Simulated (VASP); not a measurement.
Here is a VASP 6.6.1 calculation.

The input INCAR:

```
SYSTEM = PtS2
PREC     = Accurate       ! precision mode
ENCUT    = 500            ! plane-wave cutoff, eV
EDIFF    = 1E-8           ! SCF threshold, eV
ISMEAR   = -1             ! smearing method
SIGMA    = 0.1            ! smearing width, eV
LREAL    = .FALSE.        ! projectors in reciprocal space
LASPH    = .TRUE.         ! aspherical terms in the spheres
NELM     = 120            ! most SCF steps
ALGO     = Normal         ! electronic algorithm
ISIF     = 2              ! what is computed and relaxed
LWAVE    = .FALSE.        ! write WAVECAR
LCHARG   = .TRUE.         ! write CHGCAR
GGA      = PS             ! functional
IBRION   = 8              ! ionic algorithm
NSW      = 1              ! ionic steps
GGA_COMPAT= .FALSE.
```

Contents of KPOINTS:

```
regular mesh
0
G
  10 10 8
  0 0 0
```

File POSCAR:

```
PtS2
1.0
    3.5983703017      0.0000000000      0.0000000000
   -1.7991851509      3.1162800935      0.0000000000
    0.0000000000      0.0000000000      4.7481208933
Pt S
1 2
Direct
    0.0000000000      0.0000000000      0.0000000000
    0.3333333333      0.6666666667      0.2493174309
    0.6666666667      0.3333333333      0.7506825691
```

Potentials or basis: VASP PAW PBE potentials, release 64 (Pt, S).

Run with:

```sh
$ cat potpaw_PBE.64/Pt/POTCAR potpaw_PBE.64/S/POTCAR > POTCAR
$ mpirun -np 1 vasp_std > vasp.out
```

Predict the highest phonon frequency at Γ, LO-TO splitting left out.

322 cm⁻¹.

Phonon frequencies in cm⁻¹ (negative: imaginary):
```
              q point                    frequencies
(0.000, 0.000, 0.000)  0 0 0 292 292 301 301 320 322
```

Caveat: the cell stands under pressure or tension, which shifts response properties.

Cost: the PBEsol phonon run behind this took 17 min of wall time on one MPI rank of virtual AMD Turin. The host was shared with other jobs, which can slow a run.
